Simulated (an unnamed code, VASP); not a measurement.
AlO2: VASP beside the unnamed code

```xyz
6
Lattice="1.4878 -5.3942 0.0000 1.4878 5.3942 0.0000 0.0000 0.0000 3.6488" Properties=species:S:1:pos:R:3 pbc="T T T"
Al    1.4878    1.8164    0.9122
Al    1.4878   -1.8164    2.7366
O     1.4878   -2.2205    0.9122
O     1.4878    2.2205    2.7366
O     1.4878   -4.7328    0.9122
O     1.4878    4.7328    2.7366
```

Alike in both runs: functional PBE; k mesh 12 × 12 × 10; occupations gaussian, width 0.1 eV; collinear spin.

The unnamed code relaxed the structure, and its values are those at the end. VASP's run is a single point on that final structure, the one shown.

|  | VASP | unnamed code |
| --- | --- | --- |
| version | VASP 6.6.1 | unnamed code |
| potentials or method | VASP PAW PBE potentials, release 64 (Al, O) | scalar-relativistic, plane waves, PAW |
| plane-wave cutoff (eV) | 600 | 420 |
| valence electrons in the cell | 30 | 30 |

VASP gave:

| Item | Value |
| --- | --- |
| gap on the k mesh at the Fermi level (eV) | none |
| pressure (GPa) | -0.4 |
| rms of the force components (eV/Å) | 0.004 |
| net moment per atom (μB) | 0.32 |
| size of the moment on the site where the two differ most (μB) | 0.73 |

Q: Which values does the unnamed code return?

A: gap on the k mesh at the Fermi level (eV): none; pressure (GPa): 0.0; rms of the force components (eV/Å): 0.001; net moment per atom (μB): 0.32; size of the moment on the site where the two differ most (μB): 0.74.

Site moments also hang on the region over which each program counts them. A gap of «none» marks a metal or a gap that the smearing closes.

Run times:

|  | VASP | unnamed code |
| --- | --- | --- |
| wall time | not given | 233 s |
| run on | 4 cores (one MPI rank each) | 1 thread |
| processor | Intel Xeon Platinum 8559C (Emerald Rapids) | Arm Neoverse V1 |
| launch command | `mpirun -np 4 vasp_std > vasp.out` | `dft run input.yaml --threads 1 --pin off --max-ram 2560MiB --backend cpu --events-out ev --progress --plain --runs-dir out` |

Each run was timed once on a shared host, so it is rough. The unnamed code's time covers its whole relaxation, of 6 steps. The unnamed code was a development build. These times show the scale of the cost.
